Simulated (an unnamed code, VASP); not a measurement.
## HfB: VASP beside the unnamed code

```
Hf B
1.0
     2.39395    2.39395    0.00000
    -2.39395    2.39395    0.00000
     0.05078    0.05078    4.78790
Hf B
2 2
Direct
  0.50000 0.50000 0.00000
  0.00000 0.00000 0.50000
  0.00000 0.00000 0.00000
  0.50000 0.50000 0.50000
```

Change from the starting cell: shear of c along a, cell held, atoms relaxed: +1.5 %.

Alike in both runs: task single point; functional PBEsol; k mesh 16 × 16 × 12; occupations gaussian, width 0.1 eV; no spin polarisation.

```csv
,VASP,unnamed code
version,VASP 6.6.1,unnamed code
potentials or method,"VASP PAW PBE potentials, release 64 (Hf_pv, B), cutoff 520 eV","scalar-relativistic, plane waves, PAW"
valence electrons in the cell,26,58
```

```tsv
	VASP	unnamed code	unnamed code less VASP
gap on the k mesh at the Fermi level (eV)	none	none	-
pressure (GPa)	0.3	0.0	-0.37
traceless stress, the component that is largest in VASP (GPa)	-0.63	-0.65	-0.018
```

VASP's potentials were made for PBE, not for PBEsol. A gap of «none» marks a metal or a gap that the smearing closes. The functional is the same, so the differences come from potentials, cutoffs and numerics. VASP's potentials hold 26 valence electrons a cell and the unnamed code's 58, so a difference there can come from the potentials and not from the codes.

Neither program's run includes spin-orbit coupling.

How long it took:

- unnamed code: 127 s of wall time on 1 thread of an Arm Neoverse N1, started by `dft run input.yaml --threads 1 --pin off --max-ram 2560MiB --backend cpu --events-out ev --progress --plain --runs-dir out`.

Each run was timed once on a shared host, so it is rough. A run may also have computed things that aren't shown. The unnamed code was a development build.
